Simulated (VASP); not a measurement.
# ZrC (Fm-3m) in VASP: settings compared

The runs below take ZrC through single point, with PBE, PBEsol.

Everything below comes from runs of VASP 6.6.1. Logs are shortened: lines on timing, memory, paths and dates and some standing lists are left out, and cuts for length are marked.

### Step 1. The cell of the first run

Symmetry: Fm-3m, No. 225, cubic system. Conventional cell: a = 4.542 Å, b = 4.542 Å, c = 4.542 Å, α = 90.00°, β = 90.00°, γ = 90.00°. Within 3.0 Å of Zr (site symmetry m-3m) lie 6 C at 2.27 Å. C (site symmetry m-3m) has 6 Zr at 2.27 Å within 3.0 Å.

### Step 2. Single point, PBE

INCAR

```
PREC = Accurate ; ENCUT = 600
EDIFF = 1E-6 ; ISMEAR = -1
SIGMA = 0.05 ; LREAL = F
LASPH = T ; NELM = 120
ALGO = Normal ; ISIF = 2
LWAVE = F ; LCHARG = F
GGA = PE ; NBANDS = 15
GGA_COMPAT = F
```

KPOINTS

```
regular mesh
0
Gamma
  10 10 10
```

POSCAR

```
ZrC
1.0
    0.0000000000      2.2708042582      2.2708042582
    2.2708042582      0.0000000000      2.2708042582
    2.2708042582      2.2708042582      0.0000000000
Zr C
1 1
Direct
    0.5000000000      0.5000000000      0.5000000000
    0.0000000000      0.0000000000      0.0000000000
```

Potentials or basis: VASP PAW PBE potentials, release 64 (Zr_sv, C).

The run is started by

```console
$ cat potpaw_PBE.64/Zr_sv/POTCAR potpaw_PBE.64/C/POTCAR > POTCAR
$ mpirun -np 1 vasp_std > vasp.out
```

OUTCAR:

```text
PREC = Accurate
   ENCUT = 600
   EDIFF = 1E-6
   ISMEAR = -1
   LREAL = F
   LASPH = T
   NELM = 120
   ISIF = 2
   GGA = PE

 ion  position               nearest neighbor table
   1  0.500  0.500  0.500-   2 2.27   2 2.27   2 2.27   2 2.27   2 2.27   2 2.27
   2  0.000  0.000  0.000-   1 2.27   1 2.27   1 2.27   1 2.27   1 2.27   1 2.27

  LATTYP: Found a face centered cubic cell.
 ALAT       =     4.5416085164

  Lattice vectors:

 A1 = (   0.0000000000,   2.2708042582,   2.2708042582)
 A2 = (   2.2708042582,   0.0000000000,   2.2708042582)
 A3 = (   2.2708042582,   2.2708042582,   0.0000000000)

Analysis of symmetry for initial positions (statically):
=====================================================================
 Subroutine PRICEL returns:
 Original cell was already a primitive cell.

 Routine SETGRP: Setting up the symmetry group for a
 face centered cubic supercell.

 Subroutine GETGRP returns: Found 48 space group operations
 (whereof 48 operations were pure point group operations)
 out of a pool of 48 trial point group operations.

The static configuration has the point symmetry O_h .

Analysis of symmetry for dynamics (positions and initial velocities):
=====================================================================
 Subroutine PRICEL returns:
 Original cell was already a primitive cell.

 Routine SETGRP: Setting up the symmetry group for a
 face centered cubic supercell.

 Subroutine GETGRP returns: Found 48 space group operations
 (whereof 48 operations were pure point group operations)
 out of a pool of 48 trial point group operations.

The dynamic configuration has the point symmetry O_h .

 Subroutine INISYM returns: Found 48 space group operations
 (whereof 48 operations are pure point group operations),
 and found     1 'primitive' translations

----------------------------------------------------------------------------------------

                                     Primitive cell

  volume of cell :      23.4190

  direct lattice vectors                    reciprocal lattice vectors
     0.000000000  2.270804258  2.270804258    -0.220186305  0.220186305  0.220186305
     2.270804258  0.000000000  2.270804258     0.220186305 -0.220186305  0.220186305
     2.270804258  2.270804258  0.000000000     0.220186305  0.220186305 -0.220186305

  length of vectors
     3.211402179  3.211402179  3.211402179     0.381373868  0.381373868  0.381373868

  position of ions in fractional coordinates (direct lattice)
     0.500000000  0.500000000  0.500000000
     0.000000000  0.000000000  0.000000000

  ion indices of the primitive-cell ions
   primitive index   ion index
                 1           1
                 2           2

----------------------------------------------------------------------------------------

 KPOINTS: regular mesh

Automatic generation of k-mesh.
 Grid dimensions read from file:
 generate k-points for:   10   10   10

 Generating k-lattice:

  Cartesian coordinates                     Fractional coordinates (reciprocal lattice)
    -0.022018631  0.022018631  0.022018631     0.100000000  0.000000000  0.000000000
     0.022018631 -0.022018631  0.022018631     0.000000000  0.100000000  0.000000000
     0.022018631  0.022018631 -0.022018631     0.000000000  0.000000000  0.100000000

  Length of vectors
     0.038137387  0.038137387  0.038137387

  Shift w.r.t. Gamma in fractional coordinates (k-lattice)
     0.000000000  0.000000000  0.000000000

 Subroutine IBZKPT returns following result:
 ===========================================

 Found     47 irreducible k-points:

 Following reciprocal coordinates:
            Coordinates               Weight
  0.000000  0.000000  0.000000      1.000000
  0.100000  0.000000  0.000000      8.000000
  0.200000  0.000000  0.000000      8.000000
  0.300000  0.000000  0.000000      8.000000
  0.400000  0.000000  0.000000      8.000000
  0.500000  0.000000  0.000000      4.000000
[... 16 lines left out ...]
  0.300000  0.300000  0.000000      6.000000
  0.400000  0.300000  0.000000     24.000000
 [... further k-points ...]
   k-points           NKPTS =     47   k-points in BZ     NKDIM =     47   number of bands    NBANDS=     15
   number of dos      NEDOS =    301   number of ions     NIONS =      2
   total plane-waves  NPLWV =  21952
   dimension x,y,z NGX =    28 NGY =   28 NGZ =   28
   dimension x,y,z NGXF=    56 NGYF=   56 NGZF=   56
   ions per type =               1   1
   NGX,Y,Z   is equivalent  to a cutoff of  14.49, 14.49, 14.49 a.u.
   NGXF,Y,Z  is equivalent  to a cutoff of  28.99, 28.99, 28.99 a.u.
 SYSTEM =  unknown system
   PREC   = accura    normal or accurate (medium, high low for compatibility)
   ISTART =      0    job   : 0-new  1-cont  2-samecut
   ICHARG =      2    charge: 1-file 2-atom 10-const
   ISPIN  =      1    spin polarized calculation?
   LNONCOLLINEAR =      F non collinear calculations
   LSORBIT =      F    spin-orbit coupling
[... 31 lines left out ...]
   IVDW    =     0    specifies the selected vdW correction
   LEPSILON=     F    determine dielectric tensor
   LRPA    =     F    only Hartree local field effects (RPA)
 non-spin polarized calculation
  energy-cutoff  :      600.00
  volume of cell :       23.42
 maximum number of plane-waves:       801
 NGX is ok and might be reduce to    28

 number of electron      16.0000000 magnetization

 Free energy of the ion-electron system (eV)
  ---------------------------------------------------
  ext. energy  EPLUGINS =         0.00000000
  ---------------------------------------------------
  free energy    TOTEN  =       -19.22697104 eV

  energy without entropy =      -19.22468893  energy(sigma->0) =      -19.22582998

 E-fermi :  10.8728     XC(G=0): -12.6515

 val. band max:       10.8502793474   @ k =   0.4000   0.4000   0.0000
 cond. band min:      10.9021736249   @ k =   0.1000   0.1000   0.0000
 fundamental gap:      0.0518942775
 Fermi energy:        10.8727944037

 k-point     1 :       0.0000    0.0000    0.0000
  band No.  band energies     occupation
      1     -36.8740      2.00000
      2     -14.4965      2.00000
      3     -14.4965      2.00000
      4     -14.4965      2.00000
      5      -0.8046      2.00000
      6      11.8047      0.00000
      7      11.8047      0.00000
      8      11.8047      0.00000
      9      11.9648      0.00000
     10      11.9648      0.00000
     11      11.9648      0.00000
     12      13.9603      0.00000
     13      13.9603      0.00000
     14      19.3806      0.00000
     15      21.4971      0.00000

 k-point     2 :       0.1000    0.0000    0.0000
  band No.  band energies     occupation
      1     -36.8588      2.00000
      2     -14.6264      2.00000
      3     -14.5069      2.00000
      4     -14.5069      2.00000
      5      -0.5357      2.00000
      6      10.4093      1.99981
      7      10.7008      1.93790
      8      10.7008      1.93790
      9      12.3833      0.00000
     10      12.3833      0.00000
     11      12.8665      0.00000
     12      15.1806      0.00000
     13      15.1806      0.00000
     14      19.8346      0.00000
     15      22.2030      0.00000

 k-point     3 :       0.2000    0.0000    0.0000
  band No.  band energies     occupation
      1     -36.8187      2.00000
      2     -14.9523      2.00000
      3     -14.5340      2.00000
      4     -14.5340      2.00000
      5       0.1926      2.00000
      6       8.7380      2.00000
      7       9.3909      2.00000
      8       9.3909      2.00000
      9      13.1269      0.00000
     10      13.1269      0.00000
     11      13.5122      0.00000
     12      17.2813      0.00000
     13      17.2813      0.00000
     14      20.7512      0.00000
     15      23.9044      0.00000
[... 343 lines left out ...]
 k-point    23 :       0.3000    0.3000    0.0000
  band No.  band energies     occupation
      1     -36.7339      2.00000
      2     -15.2307      2.00000
      3     -14.7634      2.00000
      4     -14.7634      2.00000
      5       0.6778      2.00000
      6       7.3088      2.00000
      7       9.5756      2.00000
      8      10.5412      1.99737
      9      10.5412      1.99737
     10      15.1079      0.00000
     11      16.6672      0.00000
     12      16.6672      0.00000
     13      19.0657      0.00000
     14      23.8629      0.00000
     15      27.3218      0.00000

 k-point    24 :       0.4000    0.3000    0.0000
  band No.  band energies     occupation
      1     -36.7016      2.00000
      2     -15.3766      2.00000
      3     -14.8433      2.00000
      4     -14.8045      2.00000
      5       0.7440      2.00000
      6       7.5888      2.00000
      7       8.9218      2.00000
      8      10.2090      2.00000
      9      11.0570      0.04899
     10      15.9717      0.00000
     11      17.0658      0.00000
     12      17.1807      0.00000
     13      19.8153      0.00000
     14      23.7214      0.00000
     15      25.2812      0.00000

 [... further k-points ...]

------------------------ aborting loop because EDIFF is reached ----------------------------------------

  FORCE on cell =-STRESS in cart. coord.  units (eV):
  Direction    XX          YY          ZZ          XY          YZ          ZX
  --------------------------------------------------------------------------------------
  -------------------------------------------------------------------------------------
  Total        4.4088261      4.4088261      4.4088261      0.0000000      0.0000000     -0.0000000
  in kB      301.6230038    301.6230038    301.6230038      0.0000000      0.0000000     -0.0000000
  external PRESSURE =     301.6230038 kB  Pullay stress =       0.0000000 kB

 VOLUME and BASIS-vectors are now :
 -----------------------------------------------------------------------------
  energy-cutoff  :      600.00
  volume of cell :       23.42
      direct lattice vectors                 reciprocal lattice vectors
     0.000000000  2.270804258  2.270804258    -0.220186305  0.220186305  0.220186305
     2.270804258  0.000000000  2.270804258     0.220186305 -0.220186305  0.220186305
     2.270804258  2.270804258  0.000000000     0.220186305  0.220186305 -0.220186305

 POSITION                                       TOTAL-FORCE (eV/Angst)
 -----------------------------------------------------------------------------------
      2.27080      2.27080      2.27080         0.000000     -0.000000     -0.000000
      0.00000      0.00000      0.00000        -0.000000      0.000000      0.000000
 -----------------------------------------------------------------------------------
    total drift:                                0.000000      0.000000      0.000000

  FREE ENERGIE OF THE ION-ELECTRON SYSTEM (eV)
  ---------------------------------------------------
  free  energy   TOTEN  =       -19.2269710373 eV

  energy  without entropy=      -19.2246889306  energy(sigma->0) =      -19.22582998
```

It took 26 s on 1 thread of Intel Xeon 8259CL, shared host; peak memory 0.14 GiB.

Results:

| Property | Result |
| --- | --- |
| Free energy | -19.2270 eV |
| Pressure | 30.2 GPa |
| Band gap on the k mesh | zero (bands 8 and 9 overlap by 1.29 eV) |

Levels at points of the mesh, in eV from the Fermi level:
```
           k point  band 5  band 6  band 7  band 8  band 9  band 10  band 11  band 12
(0.00, 0.00, 0.00)  -11.68    0.93    0.93    0.93    1.09     1.09     1.09     3.09
(0.50, 0.00, 0.00)   -8.06   -5.73   -3.32   -3.32    5.04     5.04     5.97     6.97
(0.50, 0.50, 0.00)  -10.63   -2.14   -1.87    0.16    0.16     4.99     6.41     6.41
```

Caveat: the cell stands under pressure.

### Step 3. Single point, PBE

This run uses another cell than the first one, of 12.08 Å³/atom.

INCAR

```
SYSTEM = ZrC
  PREC = Accurate
  ENCUT = 600
  EDIFF = 1E-6
  ISMEAR = -1
  SIGMA = 0.05
  LREAL = .False.
  LASPH = .True.
  NELM = 120
  ALGO = Normal
  ISIF = 2
  LWAVE = .False.
  LCHARG = .True.
  GGA = PE
  LELF = .True.
  LVHAR = .True.
  NBANDS = 15
  GGA_COMPAT = .False.
```

KPOINTS

```
Automatic mesh
0
Gamma
  10 10 10
  0 0 0
```

POSCAR

```
ZrC
1.0
    0.0000000000      2.2947787534      2.2947787534
    2.2947787534      0.0000000000      2.2947787534
    2.2947787534      2.2947787534      0.0000000000
Zr C
1 1
Direct
    0.5000000000      0.5000000000      0.5000000000
    0.0000000000      0.0000000000      0.0000000000
```

Potentials or basis: VASP PAW PBE potentials, release 64 (Zr_sv, C).

The run is started by

```console
$ cat potpaw_PBE.64/Zr_sv/POTCAR potpaw_PBE.64/C/POTCAR > POTCAR
$ mpirun -np 1 vasp_std > vasp.out
```

Wall time 28 s (1 thread of Intel Xeon 8259CL, shared host); peak memory 0.14 GiB.

It converged, with:

| Property | Result |
| --- | --- |
| Free energy | -19.3449 eV |
| Pressure | 20.1 GPa |
| Band gap on the k mesh | zero (bands 8 and 9 overlap by 1.27 eV) |

Levels at points of the mesh, in eV from the Fermi level:
```csv
k point,band 5,band 6,band 7,band 8,band 9,band 10,band 11,band 12
"(0.00, 0.00, 0.00)",-11.57,0.93,0.93,0.93,1.10,1.10,1.10,3.00
"(0.50, 0.00, 0.00)",-8.13,-5.60,-3.20,-3.20,4.88,4.88,5.77,6.83
"(0.50, 0.50, 0.00)",-10.48,-2.02,-1.94,0.12,0.12,4.82,6.18,6.18
```

Caveat: the cell stands under pressure.

### Step 4. Single point, PBEsol

This run uses another cell than the first one, of 12.73 Å³/atom.

INCAR

```
SYSTEM = ZrC
PREC     = Accurate       ! precision mode
ENCUT    = 600            ! plane-wave cutoff, eV
EDIFF    = 1E-6           ! SCF threshold, eV
ISMEAR   = -1             ! smearing method
SIGMA    = 0.05           ! smearing width, eV
LREAL    = .False.        ! projectors in reciprocal space
LASPH    = .True.         ! aspherical terms in the spheres
NELM     = 120            ! most SCF steps
ALGO     = Normal         ! electronic algorithm
ISIF     = 2              ! what is computed and relaxed
LWAVE    = .False.        ! write WAVECAR
LCHARG   = .False.        ! write CHGCAR
GGA      = PS             ! functional
NBANDS   = 15             ! bands
GGA_COMPAT= .False.
```

KPOINTS is that of step 3.

POSCAR

```
ZrC
1.0
    0.0000000000      2.3346716671      2.3346716671
    2.3346716671      0.0000000000      2.3346716671
    2.3346716671      2.3346716671      0.0000000000
Zr C
1 1
Direct
    0.5000000000      0.5000000000      0.5000000000
    0.0000000000      0.0000000000      0.0000000000
```

The run is started by

```console
$ cat potpaw_PBE.64/Zr_sv/POTCAR potpaw_PBE.64/C/POTCAR > POTCAR
$ mpirun -np 1 vasp_std > vasp.out
```

It took 25 s on 1 thread of Intel Xeon 8259CL, shared host; peak memory 0.14 GiB.

It converged, with:

| Quantity | Value |
| --- | --- |
| Free energy | -20.5730 eV |
| Pressure | 0.2 GPa |
| Band gap on the k mesh | zero (bands 8 and 9 overlap by 1.28 eV) |

Levels at points of the mesh, in eV from the Fermi level:
| k point | band 6 | band 7 | band 8 | band 9 | band 10 | band 11 |
| --- | --- | --- | --- | --- | --- | --- |
| (0.00, 0.00, 0.00) | 0.95 | 0.95 | 0.95 | 1.05 | 1.05 | 1.05 |
| (0.50, 0.00, 0.00) | -5.43 | -3.02 | -3.02 | 4.60 | 4.60 | 5.45 |
| (0.50, 0.50, 0.00) | -2.04 | -1.89 | 0.08 | 0.08 | 4.56 | 5.81 |

Caveat: the PAW data sets were made with another functional, which shifts forces and pressure a little.

### Step 5. Single point, PBE

This run uses another cell than the first one, of 12.77 Å³/atom.

INCAR

```
SYSTEM = ZrC
ALGO = Normal
EDIFF = 1E-6
ENCUT = 600
GGA = PE
GGA_COMPAT = .FALSE.
ISIF = 2
ISMEAR = -1
LASPH = .TRUE.
LCHARG = .TRUE.
LELF = .TRUE.
LREAL = .FALSE.
LVHAR = .TRUE.
LWAVE = .FALSE.
NBANDS = 15
NELM = 120
PREC = Accurate
SIGMA = 0.05
```

KPOINTS

```
k-points
0
G
  10 10 10
  0 0 0
```

POSCAR

```
ZrC
1.0
    0.0000000000      2.3376263896      2.3376263896
    2.3376263896      0.0000000000      2.3376263896
    2.3376263896      2.3376263896      0.0000000000
Zr C
1 1
Direct
    0.5000000000      0.5000000000      0.5000000000
    0.0000000000      0.0000000000      0.0000000000
```

The run is started by

```console
$ cat potpaw_PBE.64/Zr_sv/POTCAR potpaw_PBE.64/C/POTCAR > POTCAR
$ mpirun -np 1 vasp_std > vasp.out
```

Run time: 32 s. Hardware: 1 thread of Intel Xeon 8259CL, shared host; peak memory 0.14 GiB.

The run converged. Its results:

```yaml
Free_energy: -19.4523 eV
Pressure: 5.1 GPa
Band_gap_on_the_k_mesh: zero (bands 8 and 9 overlap by 1.26 eV)
```

Levels at points of the mesh, in eV from the Fermi level:
```
           k point  band 4  band 5  band 6  band 7  band 8  band 9  band 10  band 11  band 12  band 13
(0.00, 0.00, 0.00)  -25.75  -11.37    0.93    0.93    0.93    1.09     1.09     1.09     2.85     2.85
(0.50, 0.00, 0.00)  -25.84   -8.22   -5.37   -3.00   -3.00    4.58     4.58     5.42     6.59    10.32
(0.50, 0.50, 0.00)  -26.05  -10.22   -2.05   -1.82    0.06    0.06     4.53     5.77     5.77     8.18
```

Caveat: the cell stands under pressure.

### Step 6. Single point, PBE

This run uses another cell than the first one, of 12.52 Å³/atom.

INCAR

```
PREC = Accurate
ENCUT = 600
EDIFF = 1E-6
ISMEAR = -1
SIGMA = 0.05
LREAL = False
LASPH = True
NELM = 120
ALGO = Normal
ISIF = 2
LWAVE = False
LCHARG = False
GGA = PE
NBANDS = 15
GGA_COMPAT = False
```

KPOINTS

```
regular mesh
0
Gamma
  10 10 10
```

POSCAR

```
ZrC
1.0
    0.0000000000      2.3223185395      2.3223185395
    2.3223185395      0.0000000000      2.3223185395
    2.3223185395      2.3223185395      0.0000000000
Zr C
1 1
Direct
    0.5000000000      0.5000000000      0.5000000000
    0.0000000000      0.0000000000      0.0000000000
```

Potentials or basis: VASP PAW PBE potentials, release 64 (Zr_sv, C).

The run is started by

```console
$ cat potpaw_PBE.64/Zr_sv/POTCAR potpaw_PBE.64/C/POTCAR > POTCAR
$ mpirun -np 1 vasp_std > vasp.out
```

It took 30 s on 1 thread of Intel Xeon 8259CL, shared host; peak memory 0.14 GiB.

Results (log left out):

```
Free energy            : -19.4282 eV
Pressure               : 10.1 GPa
Band gap on the k mesh : zero (bands 8 and 9 overlap by 1.26 eV)
```

Levels at points of the mesh, in eV from the Fermi level:
| k point | band 5 | band 6 | band 7 | band 8 | band 9 | band 10 | band 11 | band 12 |
| --- | --- | --- | --- | --- | --- | --- | --- | --- |
| (0.00, 0.00, 0.00) | -11.44 | 0.93 | 0.93 | 0.93 | 1.09 | 1.09 | 1.09 | 2.90 |
| (0.50, 0.00, 0.00) | -8.19 | -5.45 | -3.07 | -3.07 | 4.68 | 4.68 | 5.55 | 6.68 |
| (0.50, 0.50, 0.00) | -10.31 | -2.01 | -1.89 | 0.09 | 0.09 | 4.63 | 5.91 | 5.91 |

Caveat: the cell stands under pressure.

### Step 7. Summary

```tsv
level	cell	gap on the mesh (eV)	pressure (GPa)
PBE	a = 3.211 Å, angles 60.0°, 2 atoms	none	30.2
PBE	a = 3.245 Å, angles 60.0°, 2 atoms	none	20.1
PBEsol	a = 3.302 Å, angles 60.0°, 2 atoms	none	0.2
PBE	a = 3.306 Å, angles 60.0°, 2 atoms	none	5.1
PBE	a = 3.284 Å, angles 60.0°, 2 atoms	none	10.1
```

Alike in all rows: task single point; potentials or basis VASP PAW PBE potentials, release 64 (Zr_sv, C); no spin polarisation; k mesh 10 × 10 × 10; cutoff (eV) 600; smearing fermi-dirac 0.05 eV.

Caveats: the cell stands under pressure (at least some runs); the PAW data sets were made with another functional, which shifts forces and pressure a little (at least some runs).

Absolute energies hang on the potentials; compare differences alone.

The gap in the log of VASP goes by the Fermi energy; the results here count the filled bands.